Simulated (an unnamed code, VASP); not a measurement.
# Two plane-wave programs on SiMo3

The input INCAR:

```
ALGO = Fast
EDIFF = 1E-6
EDIFFG = -0.005
ENCUT = 600
GGA = PS
IBRION = 2
ISIF = 3
ISMEAR = 0
LASPH = True
LCHARG = False
LREAL = False
LWAVE = False
NELM = 80
NSW = 100
PREC = Accurate
SIGMA = 0.1
```

Contents of KPOINTS:

```
k-points
0
Gamma
  8 8 8
```

POSCAR

```
SiMo3
1.0
    4.8890000000      0.0000000000      0.0000000000
    0.0000000000      4.8890000000      0.0000000000
    0.0000000000      0.0000000000      4.8890000000
Si Mo
2 6
Direct
    0.0000000000      0.0000000000      0.0000000000
    0.5000000000      0.5000000000      0.5000000000
    0.2500000000      0.0000000000      0.5000000000
    0.5000000000      0.7500000000      0.0000000000
    0.7500000000      0.0000000000      0.5000000000
    0.5000000000      0.2500000000      0.0000000000
    0.0000000000      0.5000000000      0.7500000000
    0.0000000000      0.5000000000      0.2500000000
```

Input for the unnamed code:

```yaml
crystal:
  lattice:
    - [4.889, 0.0, 0.0]
    - [0.0, 4.889, 0.0]
    - [0.0, 0.0, 4.889]
  atoms:
    - { symbol: Si, position: [0.0, 0.0, 0.0] }
    - { symbol: Si, position: [0.5, 0.5, 0.5] }
    - { symbol: Mo, position: [0.25, 0.0, 0.5] }
    - { symbol: Mo, position: [0.5, 0.75, 0.0] }
    - { symbol: Mo, position: [0.75, 0.0, 0.5] }
    - { symbol: Mo, position: [0.5, 0.25, 0.0] }
    - { symbol: Mo, position: [0.0, 0.5, 0.75] }
    - { symbol: Mo, position: [0.0, 0.5, 0.25] }
basis:
  ecutwfc: 420
kpoints:
  mp_grid: { grid: [8, 8, 8] }
hamiltonian:
  xc: pbesol
scf:
  occupations: { method: gaussian, width: 0.1 }
output:
  forces: true
  stress: true
  eigenvalues: true
relax:
  adjacent_minimum: "off"
  f_tol: 0.005
  max_steps: 80
  cell: { stress_tol: 0.05 }
```

Alike in both runs: task relaxation of cell and atoms; functional PBEsol; k mesh 8 × 8 × 8; occupations gaussian, width 0.1 eV; no spin polarisation.

|  | VASP | unnamed code |
| --- | --- | --- |
| version | VASP 6.6.1 | unnamed code |
| potentials or method | VASP PAW PBE potentials, release 64 (Si, Mo_sv) | scalar-relativistic, plane waves, PAW |
| plane-wave cutoff (eV) | 600 | 420 |
| valence electrons in the cell | 92 | 92 |

```tsv
	VASP	unnamed code	unnamed code less VASP
gap on the k mesh at the Fermi level, each at its own relaxed structure (eV)	none	none	-
relaxed volume (Å³/atom)	14.39	14.36	-0.027
relaxed length of the cell vector where the two differ most in proportion (Å)	4.865	4.862	-0.0031
```

VASP's potentials were made for PBE, not for PBEsol. A gap of «none» marks a metal or a gap that the smearing closes.

Cost of the runs:

|  | unnamed code | VASP |
| --- | --- | --- |
| wall time | 9.8 s | not given |
| run on | 4 threads | 1 core |
| processor | Intel Xeon 6975P-C (Granite Rapids) | Intel Xeon 6975P-C (Granite Rapids) |
| launch command | `dft run input.yaml --threads 4 --pin off --max-ram 10240MiB --backend cpu --events-out ev --progress --plain --runs-dir out` | `mpirun -np 1 vasp_std > vasp.out` |

Each time is that of a single run on a host shared with other jobs, which can slow it. The unnamed code's time covers its whole relaxation, of 5 steps. The unnamed code was a development build.
